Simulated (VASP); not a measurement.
# BN (Cmm2) in VASP: single point with r2SCAN

Aim: the single point of BN with r2SCAN.

Everything below comes from runs of VASP 6.6.1. Logs are shortened: lines on timing, memory, paths and dates and some standing lists are left out, and cuts for length are marked.

**1. The cell of the first run**

It takes space group Cmm2 (No. 35, orthorhombic). The conventional cell has a = 5.128 Å, b = 5.128 Å, c = 3.626 Å, α = 90.00°, β = 90.00°, γ = 90.00°. B (site symmetry m) has 4 N at 1.48 to 1.57 Å within 2.0 Å. Within 2.1 Å of B (site symmetry m) lie 4 N at 1.57 to 1.68 Å. N (site symmetry mm2) has 4 B at 1.48 to 1.68 Å within 2.0 Å. N (site symmetry mm2) has 4 B at 1.57 Å within 2.1 Å. Within 2.1 Å of N (site symmetry 2) lie 4 B at 1.57 Å.

**2. Single point, r2SCAN (atom 5 (N) moved +0.175 Å along Cartesian [0 0 1])**

The input, POSCAR:

```
BN
1.0
    3.6260020000      0.0000000000      0.0000000000
    0.0000000000     -3.6260020000      0.0000000000
    0.0000000000      0.0000000000     -3.6260020000
B N
4 4
Direct
    0.0000000000      0.5000000000      0.5000000000
    0.5000000000      0.0000000000      0.5000000000
    0.5000000000      0.5000000000      0.0000000000
    0.0000000000      0.0000000000      0.0000000000
    0.7500000000      0.7500000000      0.7017374784
    0.2500000000      0.2500000000      0.7500000000
    0.2500000000      0.7500000000      0.2500000000
    0.7500000000      0.2500000000      0.2500000000
```

The input, INCAR.step1:

```
SYSTEM = BN
  ALGO = Normal
  EDIFF = 1E-5
  ENCUT = 1460
  GGA = PE
  GGA_COMPAT = .False.
  ISMEAR = 0
  LASPH = .True.
  LCHARG = .False.
  LREAL = .False.
  LWAVE = .True.
  NBANDS = 26
  NELM = 120
  PREC = Accurate
  SIGMA = 0.05
```

The input, INCAR.step2:

```
SYSTEM = BN
  ALGO = Normal
  EDIFF = 1E-6
  ENCUT = 1460
  GGA_COMPAT = .False.
  ISIF = 2
  ISMEAR = 0
  ISTART = 1
  LASPH = .True.
  LCHARG = .True.
  LELF = .True.
  LMIXTAU = .True.
  LREAL = .False.
  LVHAR = .True.
  LWAVE = .False.
  METAGGA = R2SCAN
  NBANDS = 26
  NELM = 120
  PREC = Accurate
  SIGMA = 0.05
```

The input, KPOINTS:

```
k-points
0
Gamma
  6 6 6
  0 0 0
```

Potentials or basis: VASP PAW PBE potentials, release 64 (B_h, N_h).

Started as:

```
cat potpaw_PBE.64/B_h/POTCAR potpaw_PBE.64/N_h/POTCAR > POTCAR
cp INCAR.step1 INCAR
mpirun -np 1 vasp_std > vasp.out
cp INCAR.step2 INCAR
mpirun -np 1 vasp_std > vasp.out
```

OUTCAR:

```text
SYSTEM = BN
   EDIFF = 1E-6
   ENCUT = 1460
   ISIF = 2
   ISMEAR = 0
   ISTART = 1
   LASPH = .True.
   LREAL = .False.
   METAGGA = R2SCAN
   NELM = 120
   PREC = Accurate

 ion  position               nearest neighbor table
   1  0.000  0.500  0.500-
   2  0.500  0.000  0.500-
   3  0.500  0.500  0.000-
   4  0.000  0.000  0.000-
   5  0.750  0.750  0.702-
   6  0.250  0.250  0.750-
   7  0.250  0.750  0.250-
   8  0.750  0.250  0.250-

  LATTYP: Found a simple cubic cell.
 ALAT       =     3.6260020000

  Lattice vectors:

 A1 = (   3.6260020000,   0.0000000000,   0.0000000000)
 A2 = (   0.0000000000,  -3.6260020000,   0.0000000000)
 A3 = (   0.0000000000,   0.0000000000,  -3.6260020000)

Analysis of symmetry for initial positions (statically):
=====================================================================
 Subroutine PRICEL returns:
 Original cell was already a primitive cell.

 Routine SETGRP: Setting up the symmetry group for a
 simple cubic supercell.

 Subroutine GETGRP returns: Found  4 space group operations
 (whereof  2 operations were pure point group operations)
 out of a pool of 48 trial point group operations.

The static configuration has the point symmetry C_1h.
 The point group associated with its full space group is C_2v.

Analysis of symmetry for dynamics (positions and initial velocities):
=====================================================================
 Subroutine PRICEL returns:
 Original cell was already a primitive cell.

 Routine SETGRP: Setting up the symmetry group for a
 simple cubic supercell.

 Subroutine GETGRP returns: Found  4 space group operations
 (whereof  2 operations were pure point group operations)
 out of a pool of 48 trial point group operations.

The dynamic configuration has the point symmetry C_1h.
 The point group associated with its full space group is C_2v.

 Subroutine INISYM returns: Found  4 space group operations
 (whereof  2 operations are pure point group operations),
 and found     1 'primitive' translations

----------------------------------------------------------------------------------------

                                     Primitive cell

  volume of cell :      47.6743

  direct lattice vectors                    reciprocal lattice vectors
     3.626002000  0.000000000  0.000000000     0.275785838  0.000000000  0.000000000
[... 103 lines left out ...]
   NFREE  =      0    steps in history (QN), initial steepest desc. (CG)
   ISIF   =      2    stress and relaxation
   ISYM   =      2    0-nonsym 1-usesym 2-fastsym
   POTIM  = 0.5000    time-step for ionic-motion
   TEBEG  =    0.0;   TEEND  =   0.0 temperature during run
   PSTRESS=    0.0 pullay stress
   NELECT =      32.0000    total number of electrons
   NUPDOWN=      -1.0000    fix difference up-down
   EMIN   =  10.00;   EMAX   =-10.00  energy-range for DOS
   EFERMI =   0.00;   METHOD = LEGACY
   ISMEAR =     0;   SIGMA  =   0.05  broadening in eV -4-tet -1-fermi 0-gaus
   EFERMI_NEDOS =   21; number of points for ismear=-14 and -15
   IALGO  =     38    algorithm
   IMIX   =      4    mixing-type and parameters
     AMIX     =   0.40;   BMIX     =  1.00
     AMIX_MAG =   1.60;   BMIX_MAG =  1.00
  volume/ion in A,a.u.               =       5.96        40.22
  Fermi-wavevector in a.u.,A,eV,Ry     =   1.433387  2.708709 27.954506  2.054598
  Thomas-Fermi vector in A             =   2.552911
   LORBIT       =      0    0 simple, 1 ext, 2 COOP (PROOUT), +10 PAW based schemes
   METAGGA = R2SCAN    functional components
   LHFCALC =     F    Hartree Fock is set to
   AEXX    =    0.0000 exact exchange contribution
   IVDW    =     0    specifies the selected vdW correction
   LEPSILON=     F    determine dielectric tensor
   LRPA    =     F    only Hartree local field effects (RPA)
 non-spin polarized calculation
 Gauss-broadening in eV      SIGMA  =   0.05
  energy-cutoff  :     1460.00
  volume of cell :       47.67
 maximum number of plane-waves:      6088
 NGX is ok and might be reduce to    48

 number of electron      31.9999999 magnetization

 Free energy of the ion-electron system (eV)
  ---------------------------------------------------
  ext. energy  EPLUGINS =         0.00000000
  ---------------------------------------------------
  free energy    TOTEN  =       -76.26412592 eV

  energy without entropy =      -76.26412592  energy(sigma->0) =      -76.26412592

 E-fermi :   9.4545     XC(G=0): -13.7071

 val. band max:        9.1858067634   @ k =   0.0000   0.0000   0.0000
 cond. band min:      13.6656622182   @ k =   0.0000   0.0000   0.0000
 fundamental gap:      4.4798554548
 Fermi energy:         9.4545362987

 k-point     1 :       0.0000    0.0000    0.0000
  band No.  band energies     occupation
      1     -12.4081      2.00000
      2      -6.8282      2.00000
      3      -6.7299      2.00000
      4      -6.6800      2.00000
      5      -0.6675      2.00000
      6      -0.3714      2.00000
[... 685 lines left out ...]
     25      22.0777      0.00000
     26      22.4296      0.00000

 [... further k-points ...]

------------------------ aborting loop because EDIFF is reached ----------------------------------------

  FORCE on cell =-STRESS in cart. coord.  units (eV):
  Direction    XX          YY          ZZ          XY          YZ          ZX
  --------------------------------------------------------------------------------------
  -------------------------------------------------------------------------------------
  Total       -0.6020741     -0.6020741     -1.3681202      0.1479213      0.0000000      0.0000000
  in kB      -20.2337509    -20.2337509    -45.9780696      4.9711543      0.0000000      0.0000000
  external PRESSURE =     -28.8151905 kB  Pullay stress =       0.0000000 kB

 VOLUME and BASIS-vectors are now :
 -----------------------------------------------------------------------------
  energy-cutoff  :     1460.00
  volume of cell :       47.67
      direct lattice vectors                 reciprocal lattice vectors
     3.626002000  0.000000000  0.000000000     0.275785838  0.000000000  0.000000000
     0.000000000 -3.626002000  0.000000000     0.000000000 -0.275785838  0.000000000
     0.000000000  0.000000000 -3.626002000     0.000000000  0.000000000 -0.275785838

 POSITION                                       TOTAL-FORCE (eV/Angst)
 -----------------------------------------------------------------------------------
      0.00000     -1.81300     -1.81300         0.483534      0.483534      1.229811
      1.81300      0.00000     -1.81300        -0.483534     -0.483534      1.229811
      1.81300     -1.81300      0.00000         0.055083     -0.055083      0.760355
      0.00000      0.00000      0.00000        -0.055083      0.055083      0.760355
      2.71950     -2.71950     -2.54450         0.000000      0.000000     -6.107703
      0.90650     -0.90650     -2.71950        -0.000000      0.000000     -0.420383
      0.90650     -2.71950     -0.90650         0.000000      0.000000      1.273877
      2.71950     -0.90650     -0.90650         0.000000      0.000000      1.273877
 -----------------------------------------------------------------------------------
    total drift:                                0.000000      0.000000      0.000230

  FREE ENERGIE OF THE ION-ELECTRON SYSTEM (eV)
  ---------------------------------------------------
  free  energy   TOTEN  =       -76.2641259218 eV

  energy  without entropy=      -76.2641259218  energy(sigma->0) =      -76.26412592
```

OSZICAR.step1:

```text
N       E                     dE             d eps       ncg     rms          rms(c)
DAV:   1     0.211133681765E+03    0.21113E+03   -0.31333E+04  2704   0.274E+03
DAV:   2    -0.544024894384E+02   -0.26554E+03   -0.24420E+03  3652   0.369E+02
DAV:   3    -0.728585859575E+02   -0.18456E+02   -0.18261E+02  3492   0.883E+01
DAV:   4    -0.731772686608E+02   -0.31868E+00   -0.31749E+00  3638   0.121E+01
DAV:   5    -0.731858147101E+02   -0.85460E-02   -0.85372E-02  3454   0.197E+00    0.121E+01
DAV:   6    -0.696236762184E+02    0.35621E+01   -0.81865E+00  3482   0.165E+01    0.459E+00
DAV:   7    -0.694150879455E+02    0.20859E+00   -0.76307E-01  3580   0.541E+00    0.252E+00
DAV:   8    -0.693624688742E+02    0.52619E-01   -0.16567E-01  3248   0.266E+00    0.426E-01
DAV:   9    -0.693580267009E+02    0.44422E-02   -0.10519E-02  3602   0.746E-01    0.147E-01
DAV:  10    -0.693587254229E+02   -0.69872E-03   -0.37092E-03  3474   0.349E-01    0.879E-02
DAV:  11    -0.693586687926E+02    0.56630E-04   -0.52732E-04  3484   0.150E-01    0.110E-02
DAV:  12    -0.693586727958E+02   -0.40032E-05   -0.38690E-05  3336   0.458E-02
   1 F= -.69358673E+02 E0= -.69358673E+02  d E =-.347083E-17
```

Wall time 10 min (1 thread of Intel Xeon Platinum 8488C (Sapphire Rapids), shared host); peak memory 0.49 GiB.

Results:

```yaml
Free_energy: -76.2641 eV
Pressure: -2.9 GPa
Largest_force: 6.108 eV/Å
Band_gap_on_the_k_mesh: 4.48 eV
```

Forces in eV/Å, atoms in the order of the input:
```
B    0.484  0.484  1.230
B   -0.484 -0.484  1.230
B    0.055 -0.055  0.760
B   -0.055  0.055  0.760
N    0.000  0.000 -6.108
N    0.000  0.000 -0.420
N    0.000  0.000  1.274
N    0.000  0.000  1.274
```

Caveat: the cell differs from its parent crystal (atom 5 (N) moved +0.175 Å along Cartesian [0 0 1]); the PAW data sets were made with another functional, which shifts forces and pressure a little. A k mesh can miss the band edges.
